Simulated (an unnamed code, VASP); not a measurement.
**Hf2S in VASP and in the unnamed code**

The input INCAR:

```
SYSTEM = Hf2S
ALGO     = Normal         ! electronic algorithm
EDIFF    = 1E-7           ! SCF threshold, eV
ENCUT    = 520            ! plane-wave cutoff, eV
GGA      = PS             ! functional
ISIF     = 2              ! what is computed and relaxed
ISMEAR   = 0              ! smearing method
LASPH    = .True.         ! aspherical terms in the spheres
LCHARG   = .False.        ! write CHGCAR
LREAL    = .False.        ! projectors in reciprocal space
LWAVE    = .False.        ! write WAVECAR
NBANDS   = 35             ! bands
NELM     = 80             ! most SCF steps
PREC     = Accurate       ! precision mode
SIGMA    = 0.1            ! smearing width, eV
```

The input KPOINTS:

```
k-points
0
Gamma
  4 4 1
  0 0 0
```

File POSCAR:

```
Hf2S
1.0
    3.4363369330     -0.0295454132      0.0047996584
   -1.7437555449      2.9111112440     -0.0324451211
    0.0166671570     -0.1204750172     11.7742048565
Hf S
4 2
Direct
    0.6680408400      0.3663716988      0.9160993444
    0.3010096856      0.6583517534      0.3936002632
    0.6361825309      0.3260735861      0.5951790886
    0.3706958420      0.6491595811      0.1036139297
    0.0591749787      0.0764440588      0.7478606732
    0.0184483519      0.0445396279      0.2424355341
```

Input for the unnamed code:

```yaml
crystal:
  lattice:
    - [3.436336933, -0.0295454132, 0.0047996584]
    - [-1.7437555449, 2.911111244, -0.0324451211]
    - [0.016667157, -0.1204750172, 11.7742048565]
  atoms:
    - { symbol: Hf, position: [0.66804084, 0.3663716988, 0.9160993444] }
    - { symbol: Hf, position: [0.3010096856, 0.6583517534, 0.3936002632] }
    - { symbol: Hf, position: [0.6361825309, 0.3260735861, 0.5951790886] }
    - { symbol: Hf, position: [0.370695842, 0.6491595811, 0.1036139297] }
    - { symbol: S, position: [0.0591749787, 0.0764440588, 0.7478606732] }
    - { symbol: S, position: [0.0184483519, 0.0445396279, 0.2424355341] }
basis:
  ecutwfc: 420
kpoints:
  mp_grid: { grid: [4, 4, 1] }
hamiltonian:
  xc: pbesol
scf:
  occupations: { method: gaussian, width: 0.1 }
output:
  forces: true
  stress: true
  eigenvalues: true
```

Change from the starting cell: kmesh displaced: [4, 4, 1] Gamma-centred.

Alike in both runs: task single point; functional PBEsol; k mesh 4 × 4 × 1; occupations gaussian, width 0.1 eV; no spin polarisation.

```csv
,VASP,unnamed code
version,VASP 6.6.1,unnamed code
potentials or method,"VASP PAW PBE potentials, release 64 (Hf_pv, S), cutoff 520 eV","scalar-relativistic, plane waves, PAW"
valence electrons in the cell,52,116
```

|  | VASP | unnamed code | unnamed code less VASP |
| --- | --- | --- | --- |
| gap on the k mesh at the Fermi level (eV) | none | none | - |
| pressure (GPa) | -2.0 | -1.6 | +0.42 |
| traceless stress, the component that is largest in VASP (GPa) | -3.84 | -3.84 | +0.008 |
| rms of the force components (eV/Å) | 0.934 | 0.935 | +0.0009 |

VASP's potentials were made for PBE, not for PBEsol. Atom by atom the forces differ by 0.009 eV/Å (rms over components). A gap of «none» marks a metal or a gap that the smearing closes. VASP's potentials hold 52 valence electrons a cell and the unnamed code's 116, so a difference there can come from the potentials and not from the codes.

The k mesh is coarse, so the values compare programs but aren't converged. Neither program's run includes spin-orbit coupling.

Run times:

- unnamed code: 8.7 s of wall time on 1 thread of an Arm Neoverse V2, started by `dft run input.yaml --threads 1 --pin off --max-ram 2560MiB --backend cpu --events-out ev --progress --plain --runs-dir out`.

Each time is that of a single run on a shared host, so it is rough. A run may also have computed things that aren't shown. The unnamed code was a development build. These times show the scale of the cost.
